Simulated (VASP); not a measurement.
Wanted: the native input for a VASP 6.6.1 run.

* Task: single point
* Functional: r2SCAN
* Potentials or basis: VASP PAW PBE potentials, release 64 (Lu)
* Cutoff: 520 eV
* k mesh: 15 × 15 × 8
* Occupations: gaussian, width 0.1 eV
* Spin: no spin polarisation
* Dipole correction: no
* Further INCAR settings: ALGO = Normal; EDIFF = 1e-06; NBANDS = 32

The system is Lu.

```xyz
2
Lattice="3.5055 0.0000 0.0000 -1.7527 3.0358 0.0000 0.0000 0.0000 5.4504" Properties=species:S:1:pos:R:3 pbc="T T T"
Lu    0.0000    2.0239    1.3626
Lu    1.7527    1.0119    4.0878
```

The input as run:

POSCAR

```
Lu
1.0
    3.5054815780      0.0000000000      0.0000000000
   -1.7527407890      3.0358360990      0.0000000000
    0.0000000000      0.0000000000      5.4503897430
Lu
2
Direct
    0.3333333333      0.6666666667      0.2500000000
    0.6666666667      0.3333333333      0.7500000000
```

INCAR.step1

```
  PREC = Accurate
  ENCUT = 520
  ISMEAR = 0
  SIGMA = 0.1
  LREAL = F
  LASPH = T
  NELM = 80
  NBANDS = 32
  GGA = PE
  ALGO = Normal
  EDIFF = 1E-4
  LWAVE = T
  LCHARG = F
```

INCAR.step2

```
  PREC = Accurate
  ENCUT = 520
  EDIFF = 1E-6
  ISMEAR = 0
  SIGMA = 0.1
  LREAL = F
  LASPH = T
  NELM = 80
  ALGO = Normal
  ISIF = 2
  LWAVE = F
  LCHARG = F
  METAGGA = R2SCAN
  LMIXTAU = T
  NBANDS = 32
  ISTART = 1
```

KPOINTS

```
regular mesh
0
Gamma
  15 15 8
```

Potentials or basis: VASP PAW PBE potentials, release 64 (Lu).

The run is started by

```bash
$ cat potpaw_PBE.64/Lu/POTCAR > POTCAR
$ cp INCAR.step1 INCAR
$ mpirun -np 1 vasp_std > vasp.out
$ cp INCAR.step2 INCAR
$ mpirun -np 1 vasp_std > vasp.out
```

Results of the run:

```yaml
Pressure: 0.3 GPa
Band_gap_on_the_k_mesh: zero (bands 25 and 26 overlap by 2.03 eV)
```

Caveat: the PAW data sets were made with another functional, which shifts forces and pressure a little; spin-orbit coupling is left out, which moves the levels of the heavy elements.

Run time: 7.5 min on 1 thread of Intel(R) Xeon(R) 6975P-C (Granite Rapids), on a shared host, peak memory 0.33 GiB.
